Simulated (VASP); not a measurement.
A run of VASP 6.6.1:

File INCAR:

```
  PREC = Accurate
  ENCUT = 520
  EDIFF = 1E-7
  ISMEAR = 0
  SIGMA = 0.15
  LREAL = False
  LASPH = True
  NELM = 100
  ALGO = Fast
  ISIF = 2
  LWAVE = False
  LCHARG = True
  GGA = PS
  LELF = True
  LVHAR = True
  NBANDS = 16
```

The input KPOINTS:

```
Automatic mesh
0
Gamma
  18 18 6
```

Contents of POSCAR:

```
Al2Zn
1.0
    2.8436061356      0.0000000000      0.0000000000
   -1.4218030678      2.4626351518      0.0000000000
    0.0000000000      0.0000000000      7.0356500653
Al Zn
2 1
Direct
    0.3333333333      0.6666666667      0.3290843613
    0.6666666667      0.3333333333      0.6709156387
    0.0000000000      0.0000000000      0.0000000000
```

Potentials or basis: VASP PAW PBE potentials, release 64 (Al, Zn).

Run with:

```bash
$ cat potpaw_PBE.64/Al/POTCAR potpaw_PBE.64/Zn/POTCAR > POTCAR
$ mpirun -np 1 vasp_std > vasp.out
```

Hardware: 1 thread of Intel(R) Xeon(R) Platinum 8488C (Sapphire Rapids), with other jobs on the host.

Problem. Estimate the wall time of this run.

Solution. Wall time 3 min on 1 thread of Intel(R) Xeon(R) Platinum 8488C (Sapphire Rapids), on a shared host, peak memory 0.29 GiB. Counts: scf iterations 17, k points 202.
